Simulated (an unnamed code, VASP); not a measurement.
# One calculation of CaB2, two programs

```
Ca B
1.0
     3.21806    0.00000    0.00000
    -1.60903    2.78692    0.00000
     0.00000    0.00000    4.07492
Ca B
1 2
Direct
  0.00000 0.00000 0.00000
  0.33333 0.66667 0.50000
  0.66667 0.33333 0.50000
```

Alike in both runs: functional r2SCAN; k mesh 15 × 15 × 10; occupations gaussian, width 0.1 eV; no spin polarisation.

The unnamed code relaxed the structure, and its values are those at the end. VASP's run is a single point on that final structure, the one shown.

|  | VASP | unnamed code |
| --- | --- | --- |
| version | VASP 6.6.1 | unnamed code |
| potentials or method | VASP PAW PBE potentials, release 64 (Ca_sv, B), cutoff 520 eV | scalar-relativistic, plane waves, PAW |
| valence electrons in the cell | 16 | 16 |

The unnamed code gave:

| Item | Value |
| --- | --- |
| gap on the k mesh at the Fermi level (eV) | none |
| pressure (GPa) | 0.0 |

Estimate VASP's values.

gap on the k mesh at the Fermi level (eV): none; pressure (GPa): 0.6.

VASP's potentials were made for PBE, not for r2SCAN. A gap of «none» marks a metal or a gap that the smearing closes. With one functional, cell and mesh, what is left measures potentials, basis and numerics.

Cost of the runs:

|  | unnamed code | VASP |
| --- | --- | --- |
| wall time | 34 s | not given |
| run on | 1 thread | 1 core |
| processor | not recorded | Intel Xeon Platinum 8259CL (Skylake/Cascade Lake) |
| launch command | `dft run input.yaml --threads 1 --pin off --max-ram 1331MiB --backend cpu --events-out ev --progress --plain --runs-dir out` | `mpirun -np 1 vasp_std > vasp.out` |

Each run was timed once on a host shared with other jobs, which can slow it. The unnamed code's time covers its whole relaxation, of 5 steps. The unnamed code was a development build.
